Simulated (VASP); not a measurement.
# Te2Mo in VASP: single point with PBEsol

Aim: the single point of Te2Mo with PBEsol.

Program: VASP 6.6.1. These are calculated values, not measurements. Logs are shortened: lines on timing, memory, paths and dates and some standing lists are left out, and cuts for length are marked.

## Step 1: The cell of the first run

The cell holds a slab with vacuum, 3 atoms: a = 3.447 Å, b = 3.447 Å, c = 25.460 Å, α = 90.00°, β = 90.00°, γ = 120.00°.

## Step 2: Single point, PBEsol, non-collinear spin, zero start, spin-orbit coupling

Contents of INCAR:

```
PREC = Accurate
ENCUT = 400
EDIFF = 1E-6
ISMEAR = 0
SIGMA = 0.04
LREAL = F
LASPH = T
NELM = 200
ALGO = Normal
ISIF = 2
LWAVE = F
LCHARG = F
LNONCOLLINEAR = T
MAGMOM = 0 0 0 0 0 0 0 0 0
LORBIT = 11
LSORBIT = T
GGA_COMPAT = F
LORBMOM = T
LMAXMIX = 4
LDIPOL = T
IDIPOL = 3
DIPOL = 0.5 0.5 0.369
GGA = PS
NBANDS = 39
NELMDL = -8
```

Contents of KPOINTS:

```
regular mesh
0
Gamma
  12 12 1
```

Contents of POSCAR:

```
Te2Mo
1.0
    3.4469948098      0.0000000000      0.0000000000
   -1.7234974049      2.9851850720      0.0000000000
    0.0000000000      0.0000000000     25.4600000000
Te Mo
2 1
Direct
    0.6666666667      0.3333333333      0.2975141563
    0.6666666667      0.3333333333      0.4398887272
    0.3333333333      0.6666666667      0.3686541795
```

Potentials or basis: VASP PAW PBE potentials, release 64 (Te, Mo_sv).

On the command line:

```
$ cat potpaw_PBE.64/Te/POTCAR potpaw_PBE.64/Mo_sv/POTCAR > POTCAR
$ mpirun -np 1 vasp_ncl > vasp.out
```

OUTCAR:

```text
PREC = Accurate
   ENCUT = 400
   EDIFF = 1E-6
   ISMEAR = 0
   LREAL = F
   LASPH = T
   NELM = 200
   ISIF = 2
   LNONCOLLINEAR = T
   LORBIT = 11
   LSORBIT = T
   GGA = PS
   NELMDL = -8

 ion  position               nearest neighbor table
   1  0.667  0.333  0.298-   3 2.69   3 2.69   3 2.69   2 3.62
   2  0.667  0.333  0.440-   3 2.69   3 2.69   3 2.69   1 3.62
   3  0.333  0.667  0.369-   1 2.69   1 2.69   1 2.69   2 2.69   2 2.69   2 2.69

  LATTYP: Found a hexagonal cell.
 ALAT       =     3.4469948098
 C/A-ratio  =     7.3861439906

  Lattice vectors:

 A1 = (   3.4469948098,   0.0000000000,   0.0000000000)
 A2 = (  -1.7234974049,   2.9851850720,   0.0000000000)
 A3 = (   0.0000000000,   0.0000000000,  25.4600000000)

Analysis of symmetry for initial positions (statically):
=====================================================================
 Subroutine PRICEL returns:
 Original cell was already a primitive cell.

 Routine SETGRP: Setting up the symmetry group for a
 hexagonal supercell.

 Subroutine GETGRP returns: Found  6 space group operations
 (whereof  6 operations were pure point group operations)
 out of a pool of 24 trial point group operations.

The static configuration has the point symmetry C_3v.

Analysis of symmetry for dynamics (positions and initial velocities):
=====================================================================
 Subroutine PRICEL returns:
 Original cell was already a primitive cell.

 Routine SETGRP: Setting up the symmetry group for a
 hexagonal supercell.

 Subroutine GETGRP returns: Found  6 space group operations
 (whereof  6 operations were pure point group operations)
 out of a pool of 24 trial point group operations.

The dynamic configuration has the point symmetry C_3v.

Analysis of structural, dynamic, and magnetic symmetry:
=====================================================================
 Subroutine PRICEL returns:
 Original cell was already a primitive cell.

 Routine SETGRP: Setting up the symmetry group for a
 hexagonal supercell.

 Subroutine GETGRP returns: Found  6 space group operations
 (whereof  6 operations were pure point group operations)
 out of a pool of 24 trial point group operations.

The overall configuration has the point symmetry C_3v.

 Subroutine INISYM returns: Found  6 space group operations
 (whereof  6 operations are pure point group operations),
 and found     1 'primitive' translations

----------------------------------------------------------------------------------------

                                     Primitive cell

  volume of cell :     261.9813

  direct lattice vectors                    reciprocal lattice vectors
     3.446994810  0.000000000  0.000000000     0.290107777  0.167493803  0.000000000
    -1.723497405  2.985185072  0.000000000     0.000000000  0.334987606  0.000000000
     0.000000000  0.000000000 25.460000000     0.000000000  0.000000000  0.039277298

  length of vectors
     3.446994810  3.446994810 25.460000000     0.334987606  0.334987606  0.039277298

  position of ions in fractional coordinates (direct lattice)
     0.666666667  0.333333333  0.297514156
     0.666666667  0.333333333  0.439888727
     0.333333333  0.666666667  0.368654179

  ion indices of the primitive-cell ions
   primitive index   ion index
                 1           1
                 2           2
                 3           3

----------------------------------------------------------------------------------------

 KPOINTS: regular mesh

Automatic generation of k-mesh.
 Grid dimensions read from file:
 generate k-points for:   12   12    1

 Generating k-lattice:

  Cartesian coordinates                     Fractional coordinates (reciprocal lattice)
[... 105 lines left out ...]
 number of electron      26.0000005 magnetization      -0.0000000     -0.0000000     -0.0000000

 dipolmoment           0.000000      0.000000     -0.000191 electrons x Angstroem

 Free energy of the ion-electron system (eV)
  ---------------------------------------------------
  ext. energy  EPLUGINS =         0.00000000
  ---------------------------------------------------
  free energy    TOTEN  =       -19.89752697 eV

  energy without entropy =      -19.89752697  energy(sigma->0) =      -19.89752697

 E-fermi :  -0.9154     XC(G=0):  -3.3923

 val. band max:       -1.1280921150   @ k =   0.3333   0.3333   0.0000
 cond. band min:       0.0100568204   @ k =   0.1667   0.1667   0.0000
 fundamental gap:      1.1381489353
 Fermi energy:        -0.9153625820

 k-point     1 :       0.0000    0.0000    0.0000
  band No.  band energies     occupation
      1     -61.7242      1.00000
      2     -61.7242      1.00000
      3     -37.4728      1.00000
      4     -37.4728      1.00000
      5     -35.1180      1.00000
      6     -35.1180      1.00000
[... 973 lines left out ...]
     37       5.1408      0.00000
     38       5.1924      0.00000

 [... further k-points ...]

 [bands above 38 left out]

------------------------ aborting loop because EDIFF is reached ----------------------------------------

 vacuum level on the upper side and lower side of the slab       (xc-potential included)         0.000         0.003

  FORCE on cell =-STRESS in cart. coord.  units (eV):
  Direction    XX          YY          ZZ          XY          YZ          ZX
  --------------------------------------------------------------------------------------
  -------------------------------------------------------------------------------------
  Total        1.1233883      1.1233883      0.5047077      0.0000000      0.0000000      0.0000000
  in kB        6.8702126      6.8702126      3.0865991      0.0000000      0.0000000      0.0000000
  external PRESSURE =       5.6090081 kB  Pullay stress =       0.0000000 kB

 VOLUME and BASIS-vectors are now :
 -----------------------------------------------------------------------------
  energy-cutoff  :      400.00
  volume of cell :      261.98
      direct lattice vectors                 reciprocal lattice vectors
     3.446994810  0.000000000  0.000000000     0.290107777  0.167493803  0.000000000
    -1.723497405  2.985185072  0.000000000     0.000000000  0.334987606  0.000000000
     0.000000000  0.000000000 25.460000000     0.000000000  0.000000000  0.039277298

 POSITION                                       TOTAL-FORCE (eV/Angst)
 -----------------------------------------------------------------------------------
      1.72350      0.99506      7.57471         0.000000     -0.000000     -0.181666
      1.72350      0.99506     11.19957        -0.000000      0.000000      0.153548
     -0.00000      1.99012      9.38594         0.000000      0.000000      0.028119
 -----------------------------------------------------------------------------------
    total drift:                                0.000000     -0.000000      0.000834

  FREE ENERGIE OF THE ION-ELECTRON SYSTEM (eV)
  ---------------------------------------------------
  free  energy   TOTEN  =       -19.8975269694 eV

  energy  without entropy=      -19.8975269694  energy(sigma->0) =      -19.89752697

 vacuum level on the upper side and lower side of the slab         3.648         3.651

 orbital moment (x)

 # of ion     p       d       tot
 ----------------------------------------
  1        -0.000   0.000   0.000
  2         0.000  -0.000  -0.000
  3        -0.000  -0.000  -0.000
 ----------------------------------------
           -0.000  -0.000  -0.000

 orbital moment (y)

 # of ion     p       d       tot
 ----------------------------------------
  1        -0.000  -0.000  -0.000
  2        -0.000  -0.000  -0.000
  3        -0.000  -0.000  -0.000
 ----------------------------------------
           -0.000  -0.000  -0.000

 orbital moment (z)

 # of ion     p       d       tot
 ----------------------------------------
  1         0.000   0.000   0.000
  2         0.000   0.000   0.000
  3         0.000   0.000   0.000
 ----------------------------------------
            0.000   0.000   0.000

 Spin-Orbit-Coupling matrix elements

 Ion:    1  E_soc:     -0.1976552
 l=   1
     0.0000000    -0.0327253    -0.0329406
    -0.0327253     0.0000000    -0.0327253
    -0.0329406    -0.0327253     0.0000000
 l=   2
     0.0000000    -0.0000290     0.0000000    -0.0000290    -0.0001727
    -0.0000290     0.0000000    -0.0000919     0.0000363    -0.0000290
     0.0000000    -0.0000919     0.0000000    -0.0000919     0.0000000
    -0.0000290     0.0000363    -0.0000919     0.0000000    -0.0000290
    -0.0001727    -0.0000290     0.0000000    -0.0000290     0.0000000
 l=   3
     0.0000000     0.0000000     0.0000000     0.0000000     0.0000000     0.0000000     0.0000000
     0.0000000     0.0000000     0.0000000     0.0000000     0.0000000     0.0000000     0.0000000
     0.0000000     0.0000000     0.0000000     0.0000000     0.0000000     0.0000000     0.0000000
     0.0000000     0.0000000     0.0000000     0.0000000     0.0000000     0.0000000     0.0000000
[... 29 lines left out ...]
 l=   2
     0.0000000    -0.0005181     0.0000000    -0.0005181    -0.0041291
    -0.0005181     0.0000000    -0.0019735    -0.0005599    -0.0005181
     0.0000000    -0.0019735     0.0000000    -0.0019735     0.0000000
    -0.0005181    -0.0005599    -0.0019735     0.0000000    -0.0005181
    -0.0041291    -0.0005181     0.0000000    -0.0005181     0.0000000
 l=   3
     0.0000000     0.0000000     0.0000000     0.0000000     0.0000000     0.0000000     0.0000000
     0.0000000     0.0000000     0.0000000     0.0000000     0.0000000     0.0000000     0.0000000
     0.0000000     0.0000000     0.0000000     0.0000000     0.0000000     0.0000000     0.0000000
     0.0000000     0.0000000     0.0000000     0.0000000     0.0000000     0.0000000     0.0000000
     0.0000000     0.0000000     0.0000000     0.0000000     0.0000000     0.0000000     0.0000000
     0.0000000     0.0000000     0.0000000     0.0000000     0.0000000     0.0000000     0.0000000
     0.0000000     0.0000000     0.0000000     0.0000000     0.0000000     0.0000000     0.0000000

 total charge

# of ion       s       p       d       tot
------------------------------------------
    1        1.384   1.995   0.068   3.447
    2        1.384   1.995   0.067   3.446
    3        2.262   6.160   4.037  12.459
--------------------------------------------------
tot          5.030  10.150   4.172  19.352

 magnetization (x)

# of ion       s       p       d       tot
------------------------------------------
    1       -0.000   0.000  -0.000  -0.000
    2        0.000   0.000  -0.000  -0.000
    3        0.000   0.000   0.000   0.000
--------------------------------------------------
tot         -0.000   0.000  -0.000  -0.000

 magnetization (y)

# of ion       s       p       d       tot
------------------------------------------
    1        0.000   0.000   0.000   0.000
    2        0.000   0.000   0.000   0.000
    3       -0.000   0.000   0.000  -0.000
--------------------------------------------------
tot         -0.000   0.000   0.000  -0.000

 magnetization (z)

# of ion       s       p       d       tot
------------------------------------------
    1        0.000   0.000   0.000   0.000
    2       -0.000   0.000   0.000   0.000
    3        0.000   0.000   0.000   0.000
--------------------------------------------------
tot          0.000   0.000   0.000   0.000
```

Run time: 9.3 min. Hardware: 1 thread of Intel Xeon 6975P-C (Granite Rapids), shared host; peak memory 0.85 GiB.

What came out:

- Free energy: -19.8975 eV
- Largest force: 0.182 eV/Å
- Net moment: 0.00 μB per cell
- Valence electrons inside the program's atomic spheres: Te 3.45; Mo 12.46

Forces on the atoms (eV/Å):
```
Te   0.000  0.000 -0.182
Te   0.000  0.000  0.154
Mo   0.000  0.000  0.028
```

Moments on the atoms (μB; x, y, z):
```
Te  0.00 0.00 0.00
Te  0.00 0.00 0.00
Mo  0.00 0.00 0.00
```

Caveat: the PAW data sets were made with another functional, which shifts forces and pressure a little.
